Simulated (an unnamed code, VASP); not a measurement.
AgCl in VASP and in the unnamed code

```
CELL_PARAMETERS angstrom
0.00000 2.87142 3.22006
2.87142 0.00000 3.22006
2.87142 2.87142 0.00000
ATOMIC_POSITIONS crystal
Ag 0.00000 0.00000 0.00000
Cl 0.25000 0.25000 0.25000
```

Change from the starting cell: epitaxial_xy strain -4.1%.

Alike in both runs: task single point; functional PBE; k mesh 8 × 8 × 8; occupations fermi-dirac, width 0.02 eV; no spin polarisation.

|  | VASP | unnamed code |
| --- | --- | --- |
| version | VASP 6.6.1 | unnamed code |
| potentials or method | VASP PAW PBE potentials, release 64 (Ag, Cl) | plane waves, PAW |
| plane-wave cutoff (eV) | 520 | 420 |
| valence electrons in the cell | 18 | 26 |

The unnamed code gave:

| Item | Value |
| --- | --- |
| gap on the k mesh at the Fermi level (eV) | 1.20 |
| pressure (GPa) | 1.3 |
| traceless stress, the component that is largest in VASP (GPa) | -0.17 |

Problem. What did VASP give for the same quantities?

Solution. gap on the k mesh at the Fermi level (eV): 1.20; pressure (GPa): 1.2; traceless stress, the component that is largest in VASP (GPa): -0.18.

The functional is the same, so the differences come from potentials, cutoffs and numerics. VASP's potentials hold 18 valence electrons a cell and the unnamed code's 26, so a difference there can come from the potentials and not from the codes.

Run times:

|  | VASP | unnamed code |
| --- | --- | --- |
| wall time | not given | 0.94 s |
| run on | 1 core | 4 threads |
| processor | Intel Xeon Platinum 8259CL (Skylake/Cascade Lake) | not recorded |
| launch command | `mpirun -np 1 vasp_std > vasp.out` | `dft run input.yaml --threads 4 --pin off --max-ram 3686MiB --backend cpu --events-out ev --progress --plain --runs-dir out` |

Each time is that of a single run on a host shared with other jobs, which can slow it. A run may also have computed things that aren't shown. The unnamed code was a development build. These times show the scale of the cost.
